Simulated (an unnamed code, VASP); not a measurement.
## InAg2I3 in VASP and in the unnamed code

File INCAR:

```
SYSTEM = InAg2I3
PREC = Accurate
ENCUT = 520
EDIFF = 1E-6
ISMEAR = 0
SIGMA = 0.1
LREAL = .FALSE.
LASPH = .TRUE.
NELM = 100
ALGO = Normal
ISIF = 2
LWAVE = .FALSE.
LCHARG = .FALSE.
GGA = PE
NBANDS = 37
```

Contents of KPOINTS:

```
Automatic mesh
0
G
  6 6 2
  0 0 0
```

POSCAR

```
InAg2I3
1.0
    5.1366276400      0.0000000000      0.0000000000
   -2.5683138200      4.4484500300      0.0000000000
    0.0000000000      0.0000000000      9.1808492900
In Ag I
1 2 3
Direct
    0.0000000000      0.0000000000      0.5000000000
    0.0000000000      0.0000000000      0.2832075400
    0.0000000000      0.0000000000      0.7167924600
    0.3333333300      0.6666666700      0.5000000000
    0.6666666700      0.3333333300      0.5000000000
    0.0000000000      0.0000000000      0.0000000000
```

Input for the unnamed code:

```yaml
crystal:
  lattice:
    - [5.13662764, 0.0, 0.0]
    - [-2.56831382, 4.44845003, 0.0]
    - [0.0, 0.0, 9.18084929]
  atoms:
    - { symbol: In, position: [0.0, 0.0, 0.5] }
    - { symbol: Ag, position: [0.0, 0.0, 0.28320754] }
    - { symbol: Ag, position: [0.0, 0.0, 0.71679246] }
    - { symbol: I, position: [0.33333333, 0.66666667, 0.5] }
    - { symbol: I, position: [0.66666667, 0.33333333, 0.5] }
    - { symbol: I, position: [0.0, 0.0, 0.0] }
basis:
  ecutwfc: 420
kpoints:
  mp_grid: { grid: [6, 6, 2] }
hamiltonian:
  xc: pbe
scf:
  occupations: { method: gaussian, width: 0.1 }
  lower_state_search: "off"
output:
  forces: true
  stress: true
  eigenvalues: true
```

Alike in both runs: task single point; functional PBE; k mesh 6 × 6 × 2; occupations gaussian, width 0.1 eV; no spin polarisation.

```csv
,VASP,unnamed code
version,VASP 6.6.1,unnamed code
potentials or method,"VASP PAW PBE potentials, release 64 (In_d, Ag, I)","scalar-relativistic, plane waves, PAW"
plane-wave cutoff (eV),520,420
valence electrons in the cell,56,102
```

|  | VASP | unnamed code | unnamed code less VASP |
| --- | --- | --- | --- |
| gap on the k mesh at the Fermi level (eV) | none | none | - |
| pressure (GPa) | 27.7 | 28.5 | +0.83 |
| traceless stress, the component that is largest in VASP (GPa) | 27.58 | 29.22 | +1.637 |
| rms of the force components (eV/Å) | 5.328 | 5.578 | +0.2507 |

Atom by atom the forces differ by 0.251 eV/Å (rms over components). A gap of «none» marks a metal or a gap that the smearing closes. The functional is the same, so the differences come from potentials, cutoffs and numerics. VASP's potentials hold 56 valence electrons a cell and the unnamed code's 102, so a difference there can come from the potentials and not from the codes.

Spin-orbit coupling is off throughout.

Time and hardware:

- unnamed code: 5.3 s of wall time on 1 thread of an Intel Xeon Platinum 8581C (Emerald Rapids), started by `dft run input.yaml --threads 1 --pin off --max-ram 2560MiB --backend cpu --events-out ev --progress --plain --runs-dir out`.

Each time is that of a single run on a shared host, so it is rough. A run may also have computed things that aren't shown. The unnamed code was a development build.
